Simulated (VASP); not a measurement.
Write the native input for VASP 6.6.1 that does the following.

```
Task                   : single point
Functional             : PBE
Potentials or basis    : VASP PAW PBE potentials, release 64 (Ta_pv, Te)
Cutoff                 : 500 eV
k mesh                 : 7 × 7 × 7
Occupations            : gaussian, width 0.021 eV
Spin                   : no spin polarisation
Dipole correction      : no
Further INCAR settings : ALGO = Normal; EDIFF = 1e-06; NBANDS = 16
```

The structure of TaTe lies in POSCAR:

```
TaTe
1.0
    3.6169455900      0.0000000000      0.0000000000
    0.0000000000      3.6169455900      0.0000000000
    0.0000000000      0.0000000000      3.6169455900
Ta Te
1 1
Direct
    0.0000000000      0.0000000000      0.0000000000
    0.5000000000      0.5000000000      0.5000000000
```

The input as run:

INCAR

```
SYSTEM = TaTe
  ALGO = Normal
  EDIFF = 1E-6
  ENCUT = 500
  GGA = PE
  GGA_COMPAT = .FALSE.
  ISIF = 2
  ISMEAR = 0
  LASPH = .TRUE.
  LCHARG = .TRUE.
  LELF = .TRUE.
  LREAL = .FALSE.
  LVHAR = .TRUE.
  LWAVE = .FALSE.
  NBANDS = 16
  NELM = 120
  PREC = Accurate
  SIGMA = 0.020999999999999998
```

KPOINTS

```
k-points
0
G
  7 7 7
  0 0 0
```

Potentials or basis: VASP PAW PBE potentials, release 64 (Ta_pv, Te).

Launch:

```bash
$ cat potpaw_PBE.64/Ta_pv/POTCAR potpaw_PBE.64/Te/POTCAR > POTCAR
$ mpirun -np 1 vasp_std > vasp.out
```

Results of the run:

The pressure is -16.6 GPa and the band gap on the k mesh is zero (an odd number of electrons rules out a gap without spin polarisation).

Caveat: the cell stands under tension; spin-orbit coupling is left out, which moves the levels of the heavy elements; an odd number of electrons without spin polarisation forces a metal; a magnetic or distorted state may lie lower.

It took 10 s on 1 thread of Intel Xeon 8481C, on a shared host, peak memory 0.16 GiB.
